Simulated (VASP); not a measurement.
# Ra2PCl (R-3m) in VASP: further runs, part 2 of 2

VASP 6.6.1. Earlier steps stand in the parts before.

### 5 Relaxation of shape and atoms at fixed volume, PBE (39.46 Å³/atom)

This run uses another cell than the first one, of 39.46 Å³/atom.

The input, INCAR:

```
  ALGO = Normal
  EDIFF = 1E-7
  EDIFFG = -0.01
  ENCUT = 500
  GGA = PE
  GGA_COMPAT = False
  IBRION = 2
  ISIF = 4
  ISMEAR = 0
  LASPH = True
  LCHARG = False
  LREAL = False
  LWAVE = False
  NELM = 120
  NELMIN = 4
  NSW = 60
  PREC = Accurate
  SIGMA = 0.05
```

The input, KPOINTS:

```
k-points
0
Gamma
  6 6 6
```

The input, POSCAR:

```
Ra2PCl
1.0
    2.4000201860      1.3856523004      7.9101952136
   -2.4000201860      1.3856523004      7.9101952136
    0.0000000000     -2.7713046009      7.9101952136
Ra P Cl
2 1 1
Direct
    0.2403477442      0.2403477442      0.2403477442
    0.7596522558      0.7596522558      0.7596522558
    0.5000000000      0.5000000000      0.5000000000
    0.0000000000      0.0000000000      0.0000000000
```

Potentials or basis: VASP PAW PBE potentials, release 64 (Ra_sv, P, Cl).

The run is started by

```bash
$ cat potpaw_PBE.64/Ra_sv/POTCAR potpaw_PBE.64/P/POTCAR potpaw_PBE.64/Cl/POTCAR > POTCAR
$ mpirun -np 1 vasp_std > vasp.out
```

OUTCAR:

```text
EDIFF = 1E-7
   EDIFFG = -0.01
   ENCUT = 500
   GGA = PE
   IBRION = 2
   ISIF = 4
   ISMEAR = 0
   LASPH = True
   LREAL = False
   NELM = 120
   NELMIN = 4
   NSW = 60
   PREC = Accurate

 ion  position               nearest neighbor table
   1  0.240  0.240  0.240-   3 3.28   3 3.28   3 3.28
   2  0.760  0.760  0.760-   3 3.28   3 3.28   3 3.28
   3  0.500  0.500  0.500-   1 3.28   2 3.28   1 3.28   1 3.28   2 3.28   2 3.28
   4  0.000  0.000  0.000-

  LATTYP: Found a trigonal (rhomboedric) cell.
 ALAT       =     8.3816059027
 COS(alpha) =     0.8360145518

  Lattice vectors:

 A1 = (   2.4000201860,   1.3856523004,   7.9101952136)
 A2 = (  -2.4000201860,   1.3856523004,   7.9101952136)
 A3 = (   0.0000000000,  -2.7713046009,   7.9101952136)

Analysis of symmetry for initial positions (statically):
=====================================================================
 Subroutine PRICEL returns:
 Original cell was already a primitive cell.

 Routine SETGRP: Setting up the symmetry group for a
 trigonal (rhombohedral) supercell.

 Subroutine GETGRP returns: Found 12 space group operations
 (whereof 12 operations were pure point group operations)
 out of a pool of 12 trial point group operations.

The static configuration has the point symmetry D_3d.

Analysis of symmetry for dynamics (positions and initial velocities):
=====================================================================
 Subroutine PRICEL returns:
 Original cell was already a primitive cell.

 Routine SETGRP: Setting up the symmetry group for a
 trigonal (rhombohedral) supercell.

 Subroutine GETGRP returns: Found 12 space group operations
 (whereof 12 operations were pure point group operations)
[... 176 lines left out ...]

 POSITION                                       TOTAL-FORCE (eV/Angst)
 -----------------------------------------------------------------------------------
      0.00000     -0.00000      5.70359        -0.000000      0.000000     -0.013447
      0.00000     -0.00000     18.02699        -0.000000     -0.000000      0.013447
      0.00000     -0.00000     11.86529         0.000000     -0.000000      0.000000
      0.00000      0.00000      0.00000        -0.000000      0.000000      0.000000
 -----------------------------------------------------------------------------------
    total drift:                                0.000000      0.000000     -0.000000

  FREE ENERGIE OF THE ION-ELECTRON SYSTEM (eV)
  ---------------------------------------------------
  free  energy   TOTEN  =       -16.0914847093 eV

  energy  without entropy=      -16.0914847093  energy(sigma->0) =      -16.09148471

--------------------------------------- Ionic step        2  -------------------------------------------

 number of electron      31.9999999 magnetization

 Free energy of the ion-electron system (eV)
  ---------------------------------------------------
  ext. energy  EPLUGINS =         0.00000000
  ---------------------------------------------------
  free energy    TOTEN  =       -16.09150512 eV

  energy without entropy =      -16.09150512  energy(sigma->0) =      -16.09150512

 E-fermi :   3.1727     XC(G=0):  -8.1840

 val. band max:        2.8532729113   @ k =   0.5000   0.5000   0.0000
 cond. band min:       4.1822807010   @ k =   0.0000   0.0000   0.0000
 fundamental gap:      1.3290077897
 Fermi energy:         3.1727488868

 k-point     1 :       0.0000    0.0000    0.0000
  band No.  band energies     occupation
      1     -26.3637      2.00000
      2     -26.3403      2.00000
      3     -12.8660      2.00000
      4      -8.5487      2.00000
      5      -8.0305      2.00000
      6      -8.0305      2.00000
[... 541 lines left out ...]
     19       6.5626      0.00000
     20       7.4220      0.00000

 [... further k-points ...]
[... 5 lines left out ...]
  --------------------------------------------------------------------------------------
  -------------------------------------------------------------------------------------
  Total       -0.0419598     -0.0419598     -0.0596586      0.0000000      0.0000000     -0.0000000
  in kB       -0.4259284     -0.4259284     -0.6055858      0.0000000      0.0000000     -0.0000000
  external PRESSURE =      -0.4858142 kB  Pullay stress =       0.0000000 kB

 VOLUME and BASIS-vectors are now :
 -----------------------------------------------------------------------------
  energy-cutoff  :      500.00
  volume of cell :      157.84
      direct lattice vectors                 reciprocal lattice vectors
     2.400325578  1.385828619  7.908182521     0.208305075  0.120264991  0.042150435
    -2.400325578  1.385828619  7.908182521    -0.208305075  0.120264991  0.042150435
    -0.000000000 -2.771657238  7.908182521     0.000000000 -0.240529982  0.042150435

 POSITION                                       TOTAL-FORCE (eV/Angst)
 -----------------------------------------------------------------------------------
     -0.00000     -0.00000      5.70149         0.000000      0.000000     -0.007681
     -0.00000     -0.00000     18.02305        -0.000000     -0.000000      0.007681
     -0.00000     -0.00000     11.86227        -0.000000      0.000000      0.000000
     -0.00000      0.00000      0.00000         0.000000      0.000000     -0.000000
 -----------------------------------------------------------------------------------
    total drift:                                0.000000     -0.000000      0.000000

  FREE ENERGIE OF THE ION-ELECTRON SYSTEM (eV)
  ---------------------------------------------------
  free  energy   TOTEN  =       -16.0915051220 eV

  energy  without entropy=      -16.0915051220  energy(sigma->0) =      -16.09150512

 reached required accuracy - stopping structural energy minimisation
```

CONTCAR:

```text
Ra2PCl
   1.00000000000000
     2.4003255782566195    1.3858286187016065    7.9081825210606178
    -2.4003255782566195    1.3858286187016065    7.9081825210606178
    -0.0000000000000000   -2.7716572375031356    7.9081825210606018
  Ra              P               Cl
     2     1     1
Direct
     0.2403204079646457    0.2403204079646457    0.2403204079646457
     0.7596795920353543    0.7596795920353543    0.7596795920353543
     0.5000000000000000    0.5000000000000000    0.5000000000000000
     0.0000000000000000    0.0000000000000000    0.0000000000000000

  0.00000000E+00  0.00000000E+00  0.00000000E+00
  0.00000000E+00  0.00000000E+00  0.00000000E+00
  0.00000000E+00  0.00000000E+00  0.00000000E+00
  0.00000000E+00  0.00000000E+00  0.00000000E+00
```

It took 17 min on 1 thread of Intel Xeon 8259CL, shared host; peak memory 0.68 GiB.

What came out:

| Quantity | Value |
| --- | --- |
| Free energy | -16.0915 eV |
| Energy gained by relaxing | 0.0 meV/atom |
| Ionic steps | 2 |
| Pressure after relaxing | 0.0 GPa |
| Largest force after relaxing | 0.008 eV/Å |
| Band gap on the k mesh | 1.33 eV (least direct gap 1.36 eV) |

Forces on the atoms (eV/Å):
```
Ra   0.000  0.000 -0.008
Ra   0.000  0.000  0.008
P    0.000  0.000  0.000
Cl   0.000  0.000  0.000
```

Final structure:
```
CELL_PARAMETERS angstrom
2.40033 1.38583 7.90818
-2.40033 1.38583 7.90818
0.00000 -2.77166 7.90818
ATOMIC_POSITIONS crystal
Ra 0.24032 0.24032 0.24032
Ra 0.75968 0.75968 0.75968
P 0.50000 0.50000 0.50000
Cl 0.00000 0.00000 0.00000
```

Levels at points of the mesh, in eV from the valence-band top:
| k point | band 12 | band 13 | band 14 | band 15 | band 16 | band 17 | band 18 | band 19 | band 20 |
| --- | --- | --- | --- | --- | --- | --- | --- | --- | --- |
| (0.00, 0.00, 0.00) | -3.95 | -3.95 | -0.91 | -0.14 | -0.14 | 1.33 | 3.03 | 3.03 | 3.06 |
| (0.50, 0.00, 0.00) | -3.99 | -3.98 | -0.98 | -0.06 | -0.05 | 2.07 | 2.82 | 3.82 | 4.20 |
| (0.50, 0.50, 0.00) | -4.03 | -4.00 | -0.80 | 0.00 | 0.00 | 1.36 | 3.45 | 4.16 | 4.38 |
| (0.50, 0.50, 0.50) | -3.94 | -3.94 | -1.29 | -0.22 | -0.22 | 2.31 | 2.93 | 3.39 | 3.48 |

Caveat: spin-orbit coupling is left out, which moves the levels of the heavy elements. A k mesh can miss the band edges.

### 6 The runs side by side

```tsv
cell	gap on the mesh (eV)	pressure (GPa)	relaxed volume (Å³/atom)
relaxed from a = 8.257 Å, angles 33.4°, 4 atoms, atomic positions A	1.25	1.1	-
relaxed from a = 8.323 Å, angles 33.3°, 4 atoms, atomic positions B	1.31	0.5	38.67
relaxed from a = 8.390 Å, angles 33.2°, 4 atoms, atomic positions C	1.34	0.0	39.37
relaxed from a = 8.382 Å, angles 33.3°, 4 atoms, atomic positions D	1.33	0.0	39.46
```

Alike in all rows: task relaxation of shape and atoms at fixed volume; level PBE; potentials or basis VASP PAW PBE potentials, release 64 (Ra_sv, P, Cl); no spin polarisation; k mesh 6 × 6 × 6; cutoff (eV) 500; smearing gaussian 0.05 eV.

Caveats: spin-orbit coupling is left out, which moves the levels of the heavy elements.

Absolute energies hang on the potentials; compare differences alone.
